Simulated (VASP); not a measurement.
# In2SbAs (P3m1) in VASP: relaxation of cell and atoms with PBE

Aim: the relaxation of cell and atoms of In2SbAs with PBE.

All numbers are computed with VASP 6.6.1; they aren't measurements. Logs are shortened: lines on timing, memory, paths and dates and some standing lists are left out, and cuts for length are marked.

**1. The cell of the first run**

Symmetry: P3m1, No. 156, trigonal system. The conventional cell has a = 4.376 Å, b = 4.376 Å, c = 14.293 Å, α = 90.00°, β = 90.00°, γ = 120.00°. As (site symmetry 3m) has 4 In at 2.68 Å within 3.5 Å. As (site symmetry 3m) has 4 In at 2.68 Å within 3.5 Å. Sb (site symmetry 3m) has 4 In at 2.68 Å within 3.5 Å. Sb (site symmetry 3m) has 4 In at 2.68 Å within 3.5 Å. Within 3.5 Å of In (site symmetry 3m) lie 4 As at 2.68 Å. In (site symmetry 3m) has 4 Sb at 2.68 Å within 3.5 Å. Within 3.5 Å of In (site symmetry 3m) lie 3 Sb at 2.68 Å and 1 As at 2.68 Å. Within 3.5 Å of In (site symmetry 3m) lie 3 As at 2.68 Å and 1 Sb at 2.68 Å.

**2. Relaxation of cell and atoms, PBE**

Input file INCAR:

```
SYSTEM = In2SbAs
ALGO = Normal ; EDIFF = 1E-7
EDIFFG = -0.005 ; ENCUT = 500
GGA = PE ; GGA_COMPAT = .FALSE.
IBRION = 2 ; ISIF = 3
ISMEAR = -1 ; LASPH = .TRUE.
LCHARG = .FALSE. ; LREAL = .FALSE.
LWAVE = .FALSE. ; NELM = 120
NELMIN = 4 ; NSW = 80
PREC = Accurate ; SIGMA = 0.02
```

Input file KPOINTS:

```
k-points
0
G
  6 6 2
  0 0 0
```

Input file POSCAR:

```
In2SbAs
1.0
    4.3761767248      0.0000000000      0.0000000000
   -2.1880883624      3.7898802151      0.0000000000
    0.0000000000      0.0000000000     14.2925931832
As Sb In
2 2 4
Direct
    0.6666666667      0.3333333333      0.0000000000
    0.3333333333      0.6666666667      0.7500000000
    0.6666666667      0.3333333333      0.5000000000
    0.3333333333      0.6666666667      0.2500000000
    0.6666666667      0.3333333333      0.8125000000
    0.6666666667      0.3333333333      0.3125000000
    0.3333333333      0.6666666667      0.5625000000
    0.3333333333      0.6666666667      0.0625000000
```

Potentials or basis: VASP PAW PBE potentials, release 64 (As, Sb, In_d).

Run with:

```
> cat potpaw_PBE.64/As/POTCAR potpaw_PBE.64/Sb/POTCAR potpaw_PBE.64/In_d/POTCAR > POTCAR
> mpirun -np 1 vasp_std > vasp.out
```

OUTCAR:

```text
SYSTEM = In2SbAs
   EDIFF = 1E-7
   EDIFFG = -0.005
   ENCUT = 500
   GGA = PE
   IBRION = 2
   ISIF = 3
   ISMEAR = -1
   LASPH = .TRUE.
   LREAL = .FALSE.
   NELM = 120
   NELMIN = 4
   NSW = 80
   PREC = Accurate

 ion  position               nearest neighbor table
   1  0.667  0.333  0.000-   8 2.68   8 2.68   8 2.68   5 2.68
   2  0.333  0.667  0.750-   5 2.68   5 2.68   5 2.68   7 2.68
   3  0.667  0.333  0.500-   7 2.68   7 2.68   7 2.68   6 2.68
   4  0.333  0.667  0.250-   6 2.68   6 2.68   6 2.68   8 2.68
   5  0.667  0.333  0.812-   2 2.68   2 2.68   2 2.68   1 2.68
   6  0.667  0.333  0.312-   4 2.68   4 2.68   4 2.68   3 2.68
   7  0.333  0.667  0.562-   3 2.68   3 2.68   3 2.68   2 2.68
   8  0.333  0.667  0.062-   1 2.68   1 2.68   1 2.68   4 2.68

  LATTYP: Found a hexagonal cell.
 ALAT       =     4.3761767248
 C/A-ratio  =     3.2660000000

  Lattice vectors:

 A1 = (   4.3761767248,   0.0000000000,   0.0000000000)
 A2 = (  -2.1880883624,   3.7898802151,   0.0000000000)
 A3 = (   0.0000000000,   0.0000000000,  14.2925931832)

Analysis of symmetry for initial positions (statically):
=====================================================================
 Subroutine PRICEL returns:
 Original cell was already a primitive cell.

 Routine SETGRP: Setting up the symmetry group for a
 hexagonal supercell.

 Subroutine GETGRP returns: Found  6 space group operations
 (whereof  6 operations were pure point group operations)
 out of a pool of 24 trial point group operations.

The static configuration has the point symmetry C_3v.

Analysis of symmetry for dynamics (positions and initial velocities):
=====================================================================
 Subroutine PRICEL returns:
 Original cell was already a primitive cell.

 Routine SETGRP: Setting up the symmetry group for a
 hexagonal supercell.

 Subroutine GETGRP returns: Found  6 space group operations
 (whereof  6 operations were pure point group operations)
 out of a pool of 24 trial point group operations.

The dynamic configuration has the point symmetry C_3v.

 Subroutine INISYM returns: Found  6 space group operations
 (whereof  6 operations are pure point group operations),
 and found     1 'primitive' translations

----------------------------------------------------------------------------------------

                                     Primitive cell

  volume of cell :     237.0453

  direct lattice vectors                    reciprocal lattice vectors
     4.376176725  0.000000000  0.000000000     0.228509967  0.131930291  0.000000000
    -2.188088362  3.789880215  0.000000000     0.000000000  0.263860582  0.000000000
     0.000000000  0.000000000 14.292593183     0.000000000  0.000000000  0.069966310

  length of vectors
     4.376176725  4.376176725 14.292593183     0.263860582  0.263860582  0.069966310

  position of ions in fractional coordinates (direct lattice)
     0.666666667  0.333333333  0.000000000
     0.333333333  0.666666667  0.750000000
     0.666666667  0.333333333  0.500000000
     0.333333333  0.666666667  0.250000000
     0.666666667  0.333333333  0.812500000
     0.666666667  0.333333333  0.312500000
     0.333333333  0.666666667  0.562500000
     0.333333333  0.666666667  0.062500000

  ion indices of the primitive-cell ions
   primitive index   ion index
                 1           1
                 2           2
                 3           3
                 4           4
                 5           5
                 6           6
                 7           7
                 8           8

----------------------------------------------------------------------------------------

 KPOINTS: k-points

Automatic generation of k-mesh.
 Grid dimensions read from file:
 generate k-points for:    6    6    2

 Generating k-lattice:

  Cartesian coordinates                     Fractional coordinates (reciprocal lattice)
     0.038084995  0.021988382  0.000000000     0.166666667  0.000000000  0.000000000
     0.000000000  0.043976764  0.000000000     0.000000000  0.166666667  0.000000000
     0.000000000  0.000000000  0.034983155     0.000000000  0.000000000  0.500000000

  Length of vectors
     0.043976764  0.043976764  0.034983155

  Shift w.r.t. Gamma in fractional coordinates (k-lattice)
     0.000000000  0.000000000  0.000000000

 Subroutine IBZKPT returns following result:
 ===========================================

 Found     14 irreducible k-points:

 Following reciprocal coordinates:
            Coordinates               Weight
  0.000000  0.000000  0.000000      1.000000
  0.166667  0.000000  0.000000      6.000000
  0.333333  0.000000  0.000000      6.000000
  0.500000 -0.000000  0.000000      3.000000
  0.166667  0.166667  0.000000      6.000000
  0.333333  0.166667  0.000000     12.000000
  0.333333  0.333333  0.000000      2.000000
  0.000000  0.000000  0.500000      1.000000
  0.166667  0.000000  0.500000      6.000000
  0.333333  0.000000  0.500000      6.000000
  0.500000 -0.000000  0.500000      3.000000
  0.166667  0.166667  0.500000      6.000000
  0.333333  0.166667  0.500000     12.000000
  0.333333  0.333333  0.500000      2.000000
   k-points           NKPTS =     14   k-points in BZ     NKDIM =     14   number of bands    NBANDS=     43
   number of dos      NEDOS =    301   number of ions     NIONS =      8
   total plane-waves  NPLWV = 110592
   dimension x,y,z NGX =    32 NGY =   32 NGZ =  108
   dimension x,y,z NGXF=    64 NGYF=   64 NGZF=  216
   ions per type =               2   2   4
   NGX,Y,Z   is equivalent  to a cutoff of  12.16, 12.16, 12.56 a.u.
   NGXF,Y,Z  is equivalent  to a cutoff of  24.31, 24.31, 25.12 a.u.
 SYSTEM =  In2SbAs
   PREC   = accura    normal or accurate (medium, high low for compatibility)
   ISTART =      0    job   : 0-new  1-cont  2-samecut
   ICHARG =      2    charge: 1-file 2-atom 10-const
   ISPIN  =      1    spin polarized calculation?
   LNONCOLLINEAR =      F non collinear calculations
   LSORBIT =      F    spin-orbit coupling
   LASPH  =      T    aspherical Exc in radial PAW
   ENCUT  =  500.0 eV  36.75 Ry    6.06 a.u.   7.98  7.98 26.06*2*pi/ulx,y,z
   NELM   =    120;   NELMIN=  4; NELMDL= -5     # of ELM steps
   EDIFF  = 0.1E-06   stopping-criterion for ELM
   LREAL  =      F    real-space projection
   EDIFFG = -.5E-02   stopping-criterion for IOM
   NSW    =     80    number of steps for IOM
   IBRION =      2    ionic relax: 0-MD 1-quasi-New 2-CG
   NFREE  =      1    steps in history (QN), initial steepest desc. (CG)
   ISIF   =      3    stress and relaxation
   ISYM   =      2    0-nonsym 1-usesym 2-fastsym
   POTIM  = 0.5000    time-step for ionic-motion
   TEBEG  =    0.0;   TEEND  =   0.0 temperature during run
   PSTRESS=    0.0 pullay stress
   NELECT =      72.0000    total number of electrons
   NUPDOWN=      -1.0000    fix difference up-down
   EMIN   =  10.00;   EMAX   =-10.00  energy-range for DOS
   EFERMI =   0.00;   METHOD = LEGACY
   ISMEAR =    -1;   SIGMA  =   0.02  broadening in eV -4-tet -1-fermi 0-gaus
   EFERMI_NEDOS =   21; number of points for ismear=-14 and -15
   IALGO  =     38    algorithm
   IMIX   =      4    mixing-type and parameters
     AMIX     =   0.40;   BMIX     =  1.00
     AMIX_MAG =   1.60;   BMIX_MAG =  1.00
  volume/ion in A,a.u.               =      29.63       199.96
  Fermi-wavevector in a.u.,A,eV,Ry     =   1.100462  2.079572 16.476893  1.211017
  Thomas-Fermi vector in A             =   2.236874
   LORBIT       =      0    0 simple, 1 ext, 2 COOP (PROOUT), +10 PAW based schemes
   GGA     = PE    functional components
   LHFCALC =     F    Hartree Fock is set to
   AEXX    =    0.0000 exact exchange contribution
   IVDW    =     0    specifies the selected vdW correction
   LEPSILON=     F    determine dielectric tensor
   LRPA    =     F    only Hartree local field effects (RPA)
 conjugate gradient relaxation of ions
 non-spin polarized calculation
  energy-cutoff  :      500.00
  volume of cell :      237.05
 maximum number of plane-waves:      6042
 NGX is ok and might be reduce to    32
   NGX = 15   NGY = 15   NGZ = 53

--------------------------------------- Ionic step        1  -------------------------------------------

 number of electron      71.9999968 magnetization

 Free energy of the ion-electron system (eV)
  ---------------------------------------------------
  ext. energy  EPLUGINS =         0.00000000
  ---------------------------------------------------
  free energy    TOTEN  =       -28.33828965 eV

  energy without entropy =      -28.33749575  energy(sigma->0) =      -28.33789270

 E-fermi :   5.3420     XC(G=0):  -9.0338

 val. band max:        5.3417432295   @ k =   0.0000   0.0000   0.0000
 cond. band min:       5.7697905817   @ k =   0.0000   0.0000   0.0000
 fundamental gap:      0.4280473522
 Fermi energy:         5.3419741124

 k-point     1 :       0.0000    0.0000    0.0000
  band No.  band energies     occupation
      1      -9.6288      2.00000
      2      -9.5635      2.00000
      3      -9.5635      2.00000
      4      -9.4718      2.00000
      5      -9.4718      2.00000
      6      -9.4716      2.00000
[... 752 lines left out ...]
  FREE ENERGIE OF THE ION-ELECTRON SYSTEM (eV)
  ---------------------------------------------------
  free  energy   TOTEN  =       -28.9215032995 eV

  energy  without entropy=      -28.9206343985  energy(sigma->0) =      -28.92106885

[... ionic steps 4 to 14 ...]

--------------------------------------- Ionic step       15  -------------------------------------------

 number of electron      72.0000017 magnetization

------------------------ aborting loop because EDIFF is reached ----------------------------------------

  FORCE on cell =-STRESS in cart. coord.  units (eV):
  Direction    XX          YY          ZZ          XY          YZ          ZX
  --------------------------------------------------------------------------------------
  -------------------------------------------------------------------------------------
  Total        0.0087387      0.0087387      0.0192843      0.0000000      0.0000000      0.0000000
  in kB        0.0529763      0.0529763      0.1169062      0.0000000      0.0000000      0.0000000
  external PRESSURE =       0.0742863 kB  Pullay stress =       0.0000000 kB
[... 69 lines left out ...]
  energy  without entropy=      -29.0552344148  energy(sigma->0) =      -29.05579071

--------------------------------------- Ionic step       17  -------------------------------------------

 number of electron      72.0000017 magnetization

 Free energy of the ion-electron system (eV)
  ---------------------------------------------------
  ext. energy  EPLUGINS =         0.00000000
  ---------------------------------------------------
  free energy    TOTEN  =       -29.05635045 eV

  energy without entropy =      -29.05524316  energy(sigma->0) =      -29.05579681

 E-fermi :   4.3244     XC(G=0):  -8.5704

 val. band max:        4.2422000223   @ k =   0.0000   0.0000   0.5000
 cond. band min:       4.3283788750   @ k =   0.0000   0.0000   0.5000
 fundamental gap:      0.0861788527
 Fermi energy:         4.3243839505

 k-point     1 :       0.0000    0.0000    0.0000
  band No.  band energies     occupation
      1     -10.3701      2.00000
      2     -10.3137      2.00000
      3     -10.3072      2.00000
      4     -10.3072      2.00000
      5     -10.2657      2.00000
      6     -10.2657      2.00000
[... 668 lines left out ...]
  FREE ENERGIE OF THE ION-ELECTRON SYSTEM (eV)
  ---------------------------------------------------
  free  energy   TOTEN  =       -29.0563504549 eV

  energy  without entropy=      -29.0552431646  energy(sigma->0) =      -29.05579681

 reached required accuracy - stopping structural energy minimisation
```

Wall time 44 min (1 thread of Oxide Virtual Turin-like, shared host); peak memory 0.38 GiB.

Results:

```
Free energy                           : -29.0564 eV
Relaxed volume                        : 33.04 Å³/atom
Relaxed cell                          : a = 4.532 Å, b = 4.532 Å, c = 14.860 Å, α = 90.00°, β = 90.00°, γ = 120.00°
Space group after relaxing (to 0.1 Å) : P3m1 (No. 156)
Energy gained by relaxing             : 89.8 meV/atom
Ionic steps                           : 17
Pressure after relaxing               : 0.0 GPa
Largest force after relaxing          : 0.003 eV/Å
Band gap on the k mesh                : zero (filled and empty bands touch)
```

Forces in eV/Å, atoms in the order of the input:
```
As   0.000  0.000  0.000
As   0.000  0.000  0.000
Sb   0.000  0.000 -0.002
Sb   0.000  0.000 -0.002
In   0.000  0.000  0.003
In   0.000  0.000  0.000
In   0.000  0.000  0.000
In   0.000  0.000  0.000
```

The path:
```csv
step,energy change (eV),largest force (eV/Å),pressure (GPa),volume (Å³)
1,0.0000,1.1913,6.36,237.05
2,-0.5144,0.4460,-1.87,279.72
3,-0.5832,0.6075,-0.22,267.27
4,-0.6164,0.4437,-0.15,266.48
5,-0.6722,0.4594,0.14,264.13
6,-0.6768,0.5934,0.28,263.25
7,-0.7017,0.3519,0.04,264.38
8,-0.7114,0.1546,-0.18,265.60
9,-0.7175,0.0491,-0.02,264.47
10,-0.7178,0.0345,0.02,264.20
11,-0.7180,0.0212,0.00,264.31
12,-0.7180,0.0218,-0.02,264.42
13,-0.7180,0.0192,-0.01,264.40
14,-0.7181,0.0078,0.00,264.32
15,-0.7181,0.0054,0.01,264.29
16,-0.7181,0.0050,0.01,264.28
17,-0.7181,0.0031,0.00,264.35
```

Final structure:
```
As Sb In
1.0
     4.53226    0.00000    0.00000
    -2.26613    3.92505    0.00000
     0.00000    0.00000   14.86028
As Sb In
2 2 4
Direct
  0.66667 0.33333 0.99408
  0.33333 0.66667 0.75788
  0.66667 0.33333 0.50565
  0.33333 0.66667 0.24200
  0.66667 0.33333 0.81219
  0.66667 0.33333 0.31317
  0.33333 0.66667 0.57758
  0.33333 0.66667 0.04746
```

Caveat: semilocal functionals underestimate gaps, and a narrow one can read as zero; spin-orbit coupling is left out, which moves the levels of the heavy elements.

The gap in the log of VASP goes by the Fermi energy; the results here count the filled bands.